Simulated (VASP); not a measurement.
A run of VASP 6.6.1 is set up as follows.

INCAR

```
SYSTEM = SnO
PREC = Accurate
ENCUT = 520
EDIFF = 1E-6
ISMEAR = 0
SIGMA = 0.05
LREAL = .False.
LASPH = .True.
NELM = 60
ALGO = Normal
ISIF = 2
LWAVE = .False.
LCHARG = .False.
GGA = PE
IVDW = 12
NBANDS = 28
```

KPOINTS

```
Automatic mesh
0
Gamma
  10 6 8
  0 0 0
```

POSCAR

```
SnO
1.0
    3.4344652281      0.0000000000      0.0000000000
    0.0000000000      5.8707114818      0.0000000000
    0.0000000000      0.0000000000      4.0141340910
Sn O
2 2
Direct
    0.0000000000      0.2345104856      0.5269946555
    0.5000000000      0.7654895144      0.0269946555
    0.0000000000      0.8836051479      0.7230063445
    0.5000000000      0.1163948521      0.2230063445
```

Potentials or basis: VASP PAW PBE potentials, release 64 (Sn_d, O).

Run with:

```sh
$ cat potpaw_PBE.64/Sn_d/POTCAR potpaw_PBE.64/O/POTCAR > POTCAR
$ mpirun -np 1 vasp_std > vasp.out
```

Problem. Estimate the largest force.

Solution. 0.911 eV/Å.

Problem. Estimate the pressure.

Solution. -5.3 GPa.

Stress tensor (GPa, compression positive):
```
-5.85  0.00  0.00
 0.00 -5.69  0.00
 0.00  0.00 -4.27
```

Caveat: the cell stands under tension.

Cost: the PBE+D3(BJ) single point behind this (4 atoms in its input) took 2.3 min of wall time on one MPI rank of Intel Xeon Platinum 8559C (Emerald Rapids). The host was shared with other jobs, which can slow a run.
